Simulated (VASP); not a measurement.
# MoS2 in VASP: single point with PBEsol

Aim: the single point of MoS2 with PBEsol.

Program: VASP 6.6.1. These are calculated values, not measurements. Logs are shortened: lines on timing, memory, paths and dates and some standing lists are left out, and cuts for length are marked.

## (1) The cell of the first run

The cell holds a sheet with vacuum, 3 atoms: a = 3.117 Å, b = 3.117 Å, c = 19.128 Å, α = 90.00°, β = 90.00°, γ = 120.00°.

## (2) Single point, PBEsol

INCAR reads:

```
SYSTEM = MoS2
  ALGO = Normal
  DIPOL = 0.5 0.5 0.500
  EDIFF = 1E-6
  ENCUT = 400
  GGA = PS
  GGA_COMPAT = .FALSE.
  IDIPOL = 3
  ISIF = 2
  ISMEAR = 0
  LASPH = .TRUE.
  LCHARG = .FALSE.
  LDIPOL = .TRUE.
  LREAL = .FALSE.
  LWAVE = .FALSE.
  NBANDS = 20
  NELM = 120
  NELMDL = -8
  PREC = Accurate
  SIGMA = 0.03
```

KPOINTS reads:

```
k-points
0
G
  12 12 1
  0 0 0
```

POSCAR reads:

```
MoS2
1.0
    3.1168844532      0.0000000000      0.0000000000
   -1.5584422266      2.6993011171      0.0000000000
    0.0000000000      0.0000000000     19.1282977074
S Mo
2 1
Direct
    0.6666666667      0.3333333333      0.4182285388
    0.6666666667      0.3333333333      0.5817714612
    0.3333333333      0.6666666667      0.5000000000
```

Potentials or basis: VASP PAW PBE potentials, release 64 (S, Mo_sv).

Command:

```console
> cat potpaw_PBE.64/S/POTCAR potpaw_PBE.64/Mo_sv/POTCAR > POTCAR
> mpirun -np 1 vasp_std > vasp.out
```

OUTCAR:

```text
SYSTEM = MoS2
   EDIFF = 1E-6
   ENCUT = 400
   GGA = PS
   ISIF = 2
   ISMEAR = 0
   LASPH = .TRUE.
   LREAL = .FALSE.
   NELM = 120
   NELMDL = -8
   PREC = Accurate

 ion  position               nearest neighbor table
   1  0.667  0.333  0.418-   3 2.38   3 2.38   3 2.38
   2  0.667  0.333  0.582-   3 2.38   3 2.38   3 2.38
   3  0.333  0.667  0.500-   1 2.38   2 2.38   1 2.38   2 2.38   1 2.38   2 2.38

  LATTYP: Found a hexagonal cell.
 ALAT       =     3.1168844532
 C/A-ratio  =     6.1369928833

  Lattice vectors:

 A1 = (   3.1168844532,   0.0000000000,   0.0000000000)
 A2 = (  -1.5584422266,   2.6993011171,   0.0000000000)
 A3 = (   0.0000000000,   0.0000000000,  19.1282977074)

Analysis of symmetry for initial positions (statically):
=====================================================================
 Subroutine PRICEL returns:
 Original cell was already a primitive cell.

 Routine SETGRP: Setting up the symmetry group for a
 hexagonal supercell.

 Subroutine GETGRP returns: Found 12 space group operations
 (whereof 12 operations were pure point group operations)
 out of a pool of 24 trial point group operations.

The static configuration has the point symmetry D_3h.

Analysis of symmetry for dynamics (positions and initial velocities):
=====================================================================
 Subroutine PRICEL returns:
 Original cell was already a primitive cell.

 Routine SETGRP: Setting up the symmetry group for a
 hexagonal supercell.

 Subroutine GETGRP returns: Found 12 space group operations
 (whereof 12 operations were pure point group operations)
 out of a pool of 24 trial point group operations.

The dynamic configuration has the point symmetry D_3h.

 Subroutine INISYM returns: Found 12 space group operations
 (whereof 12 operations are pure point group operations),
 and found     1 'primitive' translations

----------------------------------------------------------------------------------------

                                     Primitive cell

  volume of cell :     160.9342

  direct lattice vectors                    reciprocal lattice vectors
     3.116884453  0.000000000  0.000000000     0.320833196  0.185233132  0.000000000
    -1.558442227  2.699301117  0.000000000     0.000000000  0.370466264  0.000000000
     0.000000000  0.000000000 19.128297707     0.000000000  0.000000000  0.052278567

  length of vectors
     3.116884453  3.116884453 19.128297707     0.370466264  0.370466264  0.052278567

  position of ions in fractional coordinates (direct lattice)
     0.666666667  0.333333333  0.418228539
     0.666666667  0.333333333  0.581771461
     0.333333333  0.666666667  0.500000000

  ion indices of the primitive-cell ions
   primitive index   ion index
                 1           1
                 2           2
                 3           3

----------------------------------------------------------------------------------------

 KPOINTS: k-points

Automatic generation of k-mesh.
 Grid dimensions read from file:
 generate k-points for:   12   12    1

 Generating k-lattice:

  Cartesian coordinates                     Fractional coordinates (reciprocal lattice)
     0.026736100  0.015436094  0.000000000     0.083333333  0.000000000  0.000000000
     0.000000000  0.030872189  0.000000000     0.000000000  0.083333333  0.000000000
     0.000000000  0.000000000  0.052278567     0.000000000  0.000000000  1.000000000

  Length of vectors
     0.030872189  0.030872189  0.052278567

  Shift w.r.t. Gamma in fractional coordinates (k-lattice)
     0.000000000  0.000000000  0.000000000

 Subroutine IBZKPT returns following result:
 ===========================================

 Found     19 irreducible k-points:

 Following reciprocal coordinates:
            Coordinates               Weight
  0.000000  0.000000  0.000000      1.000000
  0.083333  0.000000  0.000000      6.000000
  0.166667  0.000000  0.000000      6.000000
  0.250000  0.000000  0.000000      6.000000
  0.333333  0.000000  0.000000      6.000000
  0.416667  0.000000  0.000000      6.000000
[... 11 lines left out ...]
  0.333333  0.250000  0.000000     12.000000
  0.333333  0.333333  0.000000      2.000000
   k-points           NKPTS =     19   k-points in BZ     NKDIM =     19   number of bands    NBANDS=     20
   number of dos      NEDOS =    301   number of ions     NIONS =      3
   total plane-waves  NPLWV =  50400
   dimension x,y,z NGX =    20 NGY =   20 NGZ =  126
   dimension x,y,z NGXF=    40 NGYF=   40 NGZF=  252
   ions per type =               2   1
   NGX,Y,Z   is equivalent  to a cutoff of  10.67, 10.67, 10.95 a.u.
   NGXF,Y,Z  is equivalent  to a cutoff of  21.33, 21.33, 21.90 a.u.
 SYSTEM =  MoS2
   PREC   = accura    normal or accurate (medium, high low for compatibility)
   ISTART =      0    job   : 0-new  1-cont  2-samecut
   ICHARG =      2    charge: 1-file 2-atom 10-const
   ISPIN  =      1    spin polarized calculation?
   LNONCOLLINEAR =      F non collinear calculations
   LSORBIT =      F    spin-orbit coupling
   LASPH  =      T    aspherical Exc in radial PAW
   ENCUT  =  400.0 eV  29.40 Ry    5.42 a.u.   5.08  5.08 31.19*2*pi/ulx,y,z
   NELM   =    120;   NELMIN=  2; NELMDL= -8     # of ELM steps
   EDIFF  = 0.1E-05   stopping-criterion for ELM
   LREAL  =      F    real-space projection
   EDIFFG = 0.1E-04   stopping-criterion for IOM
   NSW    =      0    number of steps for IOM
   IBRION =     -1    ionic relax: 0-MD 1-quasi-New 2-CG
   NFREE  =      0    steps in history (QN), initial steepest desc. (CG)
   ISIF   =      2    stress and relaxation
   ISYM   =      2    0-nonsym 1-usesym 2-fastsym
   POTIM  = 0.5000    time-step for ionic-motion
   TEBEG  =    0.0;   TEEND  =   0.0 temperature during run
   PSTRESS=    0.0 pullay stress
   NELECT =      26.0000    total number of electrons
   NUPDOWN=      -1.0000    fix difference up-down
   EMIN   =  10.00;   EMAX   =-10.00  energy-range for DOS
   EFERMI =   0.00;   METHOD = LEGACY
   ISMEAR =     0;   SIGMA  =   0.03  broadening in eV -4-tet -1-fermi 0-gaus
   EFERMI_NEDOS =   21; number of points for ismear=-14 and -15
   IALGO  =     38    algorithm
   IMIX   =      4    mixing-type and parameters
     AMIX     =   0.40;   BMIX     =  1.00
     AMIX_MAG =   1.60;   BMIX_MAG =  1.00
  volume/ion in A,a.u.               =      53.64       362.01
  Fermi-wavevector in a.u.,A,eV,Ry     =   0.891627  1.684931 10.816612  0.794999
  Thomas-Fermi vector in A             =   2.013471
   LORBIT       =      0    0 simple, 1 ext, 2 COOP (PROOUT), +10 PAW based schemes
   GGA     = PS    functional components
   LHFCALC =     F    Hartree Fock is set to
   AEXX    =    0.0000 exact exchange contribution
   IVDW    =     0    specifies the selected vdW correction
   LEPSILON=     F    determine dielectric tensor
   LRPA    =     F    only Hartree local field effects (RPA)
 non-spin polarized calculation
 Gauss-broadening in eV      SIGMA  =   0.03
  energy-cutoff  :      400.00
  volume of cell :      160.93
 maximum number of plane-waves:      2943
   NGX = 11   NGY = 11   NGZ = 63

 dipolmoment           0.000000      0.000000      0.000000 electrons x Angstroem

 number of electron      26.0000001 magnetization

 dipolmoment           0.000000      0.000000     -0.000000 electrons x Angstroem

 Free energy of the ion-electron system (eV)
  ---------------------------------------------------
  ext. energy  EPLUGINS =         0.00000000
  ---------------------------------------------------
  free energy    TOTEN  =       -23.41717633 eV

  energy without entropy =      -23.41717633  energy(sigma->0) =      -23.41717633

 E-fermi :  -1.3642     XC(G=0):  -4.0808

 val. band max:       -1.6977384780   @ k =   0.3333   0.3333   0.0000
 cond. band min:       0.2030636790   @ k =   0.3333   0.3333   0.0000
 fundamental gap:      1.9008021570
 Fermi energy:        -1.3642327438

 k-point     1 :       0.0000    0.0000    0.0000
  band No.  band energies     occupation
      1     -62.3764      2.00000
      2     -36.6098      2.00000
      3     -36.3134      2.00000
      4     -36.3134      2.00000
      5     -16.0033      2.00000
      6     -14.6456      2.00000
[... 12 lines left out ...]
     19       3.9797      0.00000
     20       4.6423      0.00000

 k-point     2 :       0.0833    0.0000    0.0000
  band No.  band energies     occupation
      1     -62.3730      2.00000
      2     -36.6036      2.00000
      3     -36.3456      2.00000
      4     -36.3207      2.00000
      5     -15.8900      2.00000
      6     -14.5985      2.00000
[... 12 lines left out ...]
     19       4.1214      0.00000
     20       4.8870      0.00000

 k-point     3 :       0.1667    0.0000    0.0000
  band No.  band energies     occupation
      1     -62.3639      2.00000
      2     -36.5862      2.00000
      3     -36.4331      2.00000
      4     -36.3406      2.00000
      5     -15.5671      2.00000
      6     -14.4645      2.00000
[... 12 lines left out ...]
     19       4.5338      0.00000
     20       5.3295      0.00000

 k-point     4 :       0.2500    0.0000    0.0000
  band No.  band energies     occupation
      1     -62.3513      2.00000
      2     -36.5621      2.00000
      3     -36.5509      2.00000
      4     -36.3674      2.00000
      5     -15.0864      2.00000
      6     -14.2666      2.00000
[... 314 lines left out ...]
 k-point    18 :       0.3333    0.2500    0.0000
  band No.  band energies     occupation
      1     -62.3215      2.00000
      2     -36.7000      2.00000
      3     -36.5572      2.00000
      4     -36.5050      2.00000
      5     -13.6711      2.00000
      6     -13.6577      2.00000
[... 12 lines left out ...]
     19       6.6256      0.00000
     20       7.6949      0.00000

 k-point    19 :       0.3333    0.3333    0.0000
  band No.  band energies     occupation
      1     -62.3198      2.00000
      2     -36.6647      2.00000
      3     -36.6122      2.00000
      4     -36.5018      2.00000
      5     -13.6090      2.00000
      6     -13.5794      2.00000
[... 12 lines left out ...]
     19       5.9194      0.00000
     20       7.9850      0.00000

------------------------ aborting loop because EDIFF is reached ----------------------------------------

 vacuum level on the upper side and lower side of the slab       (xc-potential included)        -0.146        -0.146

  FORCE on cell =-STRESS in cart. coord.  units (eV):
  Direction    XX          YY          ZZ          XY          YZ          ZX
  --------------------------------------------------------------------------------------
  -------------------------------------------------------------------------------------
  Total        0.6814096      0.6814096      0.0536523     -0.0000000      0.0000000     -0.0000000
  in kB        6.7837597      6.7837597      0.5341346     -0.0000000      0.0000000     -0.0000000
  external PRESSURE =       4.7005514 kB  Pullay stress =       0.0000000 kB

 VOLUME and BASIS-vectors are now :
 -----------------------------------------------------------------------------
  energy-cutoff  :      400.00
  volume of cell :      160.93
      direct lattice vectors                 reciprocal lattice vectors
     3.116884453  0.000000000  0.000000000     0.320833196  0.185233132  0.000000000
    -1.558442227  2.699301117  0.000000000     0.000000000  0.370466264  0.000000000
     0.000000000  0.000000000 19.128297707     0.000000000  0.000000000  0.052278567

 POSITION                                       TOTAL-FORCE (eV/Angst)
 -----------------------------------------------------------------------------------
      1.55844      0.89977      8.00000         0.000000     -0.000000     -0.053926
      1.55844      0.89977     11.12830        -0.000000     -0.000000      0.053926
     -0.00000      1.79953      9.56415         0.000000      0.000000      0.000000
 -----------------------------------------------------------------------------------
    total drift:                                0.000001     -0.000000     -0.000000

  FREE ENERGIE OF THE ION-ELECTRON SYSTEM (eV)
  ---------------------------------------------------
  free  energy   TOTEN  =       -23.4171763326 eV

  energy  without entropy=      -23.4171763326  energy(sigma->0) =      -23.41717633

 vacuum level on the upper side and lower side of the slab         4.102         4.102
```

Wall time 96 s (1 thread of Intel Xeon 8481C, shared host); peak memory 0.22 GiB.

What came out:

- Free energy: -23.4172 eV
- Largest force: 0.054 eV/Å
- Band gap on the k mesh: 1.90 eV

Forces in eV/Å, atoms in the order of the input:
```
S    0.000  0.000 -0.054
S    0.000  0.000  0.054
Mo   0.000  0.000  0.000
```

Caveat: the PAW data sets were made with another functional, which shifts forces and pressure a little.
